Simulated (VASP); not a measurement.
Here is a VASP 6.6.1 calculation.

INCAR

```
SYSTEM = Mg16O17
  ALGO = Normal
  EDIFF = 1E-6
  ENCUT = 520
  GGA = PE
  GGA_COMPAT = .False.
  ISIF = 2
  ISMEAR = -1
  LASPH = .True.
  LCHARG = .False.
  LREAL = Auto
  LWAVE = .False.
  NBANDS = 89
  NELECT = 136.0
  NELM = 120
  PREC = Accurate
  SIGMA = 0.01
```

Contents of KPOINTS:

```
k-points
0
Gamma
  1 1 1
  0 0 0
```

Contents of POSCAR:

```
Mg16O17
1.0
   -4.2543812300      4.2543812300      4.2543812300
    4.2543812300     -4.2543812300      4.2543812300
    4.2543812300      4.2543812300     -4.2543812300
Mg O
16 17
Direct
   -0.0094886889     -0.0096397097      0.0054540246
    0.0005219325      0.2413936233      0.7499562986
   -0.0045052380      0.4972021513      0.4994494816
    0.0128344163      0.7623712650      0.2759521154
    0.2415229018      0.0004886727      0.7500043667
    0.2816853815      0.2815740845      0.5052855830
    0.2366627356      0.4900011041      0.2259068824
    0.2477612943      0.7498325438      0.0043358832
    0.4973548174     -0.0046119515      0.4994265641
    0.4903023230      0.2364574178      0.2260436825
    0.5218901128      0.5217915086     -0.0080901307
    0.4858167118      0.7683496902      0.7535918449
    0.7626271189      0.0126300388      0.2759424782
    0.7500093028      0.2476690365      0.0043576255
    0.7683730778      0.4857755778      0.7536819873
    0.7331066097      0.7329668714      0.4980772492
    0.0017410287      0.0016105750      0.5211178501
    0.0002405755      0.2600659039      0.2557330764
   -0.0033051810      0.4959685994      0.0034754760
   -0.0058936890      0.7451540726      0.7515094034
    0.2602612319      0.0000982517      0.2557557589
    0.2300648313      0.2299592930     -0.0227520748
    0.2099831801      0.4982408452      0.7525653736
    0.2443744328      0.7450399550      0.4998665811
    0.4961276120     -0.0034589049      0.0034516183
    0.4984187795      0.2100016317      0.7525798293
    0.4672317530      0.4670200888      0.3981482637
    0.4961688636      0.7564232790      0.2471709617
    0.7452538521     -0.0060254356      0.7514851931
    0.7451504293      0.2442055481      0.4998391975
    0.7565833493      0.4959878737      0.2471766029
    0.8166558924      0.8163936921      0.0959548470
    0.5489334109      0.5490056894      0.7469543344
```

Potentials or basis: VASP PAW PBE potentials, release 64 (Mg, O).

Launch:

```console
$ cat potpaw_PBE.64/Mg/POTCAR potpaw_PBE.64/O/POTCAR > POTCAR
$ mpirun -np 1 vasp_gam > vasp.out
```

Problem. What does it give for the largest force?

Solution. 0.789 eV/Å.

Forces in eV/Å, atoms in the order of the input:
```
Mg   0.046  0.046  0.201
Mg   0.026 -0.009 -0.004
Mg   0.016 -0.002  0.004
Mg  -0.074 -0.033  0.034
Mg  -0.012  0.027 -0.003
Mg  -0.042 -0.042 -0.089
Mg   0.038  0.062  0.037
Mg   0.000 -0.022  0.004
Mg  -0.002  0.017  0.003
Mg   0.064  0.032  0.038
Mg  -0.035 -0.034  0.032
Mg  -0.097  0.051  0.038
Mg  -0.032 -0.076  0.033
Mg  -0.023  0.000  0.003
Mg   0.055 -0.103  0.035
Mg  -0.088 -0.088  0.320
O   -0.015 -0.012 -0.071
O    0.016  0.021  0.068
O    0.025 -0.001 -0.017
O    0.068 -0.085 -0.047
O    0.021  0.014  0.068
O    0.043  0.045 -0.063
O    0.136 -0.147 -0.181
O   -0.019 -0.010 -0.018
O    0.003  0.023 -0.016
O   -0.149  0.137 -0.180
O    0.141  0.143  0.244
O   -0.017 -0.023  0.063
O   -0.084  0.068 -0.046
O   -0.006 -0.020 -0.019
O   -0.022 -0.016  0.063
O   -0.041 -0.040  0.250
O    0.057  0.075 -0.783
```

Caveat: the k points lie up to 1.04 Å⁻¹ apart, too coarse for converged energies, forces and pressures; the cell carries a net charge on a neutralising background, which shifts energy and pressure.

The PBE single point behind this (33 atoms in its input) needed 80 s of wall time on one MPI rank of AMD EPYC (Zen 3). The host was shared with other jobs.
